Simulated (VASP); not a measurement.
Runs of VASP 6.6.1 on W. The structure is that of space group Fm-3m (No. 225), or close to it. The cells are those of the table. This isn't the form of W at room conditions, which is bcc.

| task | cell | k mesh | cutoff (eV) | gap on the mesh (eV) | pressure (GPa) |
| --- | --- | --- | --- | --- | --- |
| electric field gradients | a = 2.833, b = 2.833, c = 2.811 Å, angles 60.3, 60.3, 59.5°, 1 atom | 16 × 16 × 16 | 400 | none | 9.7 |
| single point | a = 2.854 Å, angles 60.0°, 1 atom | 22 × 22 × 22 | 500 | none | (a) |
| single point | a = 2.854 Å, angles 60.0°, 1 atom | 8 × 8 × 8 | 500 | none | 1.1 |
| single point | a = 2.854 Å, angles 60.0°, 1 atom | 5 × 5 × 5 | 500 | none | -0.1 |
| single point | a = 2.833, b = 2.833, c = 2.811 Å, angles 60.3, 60.3, 59.5°, 1 atom | 16 × 16 × 16 | 500 | none | 9.7 |

Alike in all rows: level PBE; potentials or basis VASP PAW PBE potentials, release 64 (W_sv); no spin polarisation; smearing fermi-dirac 0.05 eV.

Estimate the missing entries.

(a) 0.4.

Caveats: some runs use coarse meshes; spin-orbit coupling is left out, which moves the levels of the heavy elements; the cell stands under pressure (at least some runs).

A k mesh can miss the band edges, and the runs leave out spin-orbit coupling on W.

A gap of «none» marks levels without a gap at the run's occupations.

Timing: 5 timed runs behind this needed 1.9 to 62 s of wall time each (median 30 s), on one MPI rank of Intel Xeon 8481C. Launch command: `mpirun -np 1 vasp_std > vasp.out`. The hosts were shared, so the times are rough.
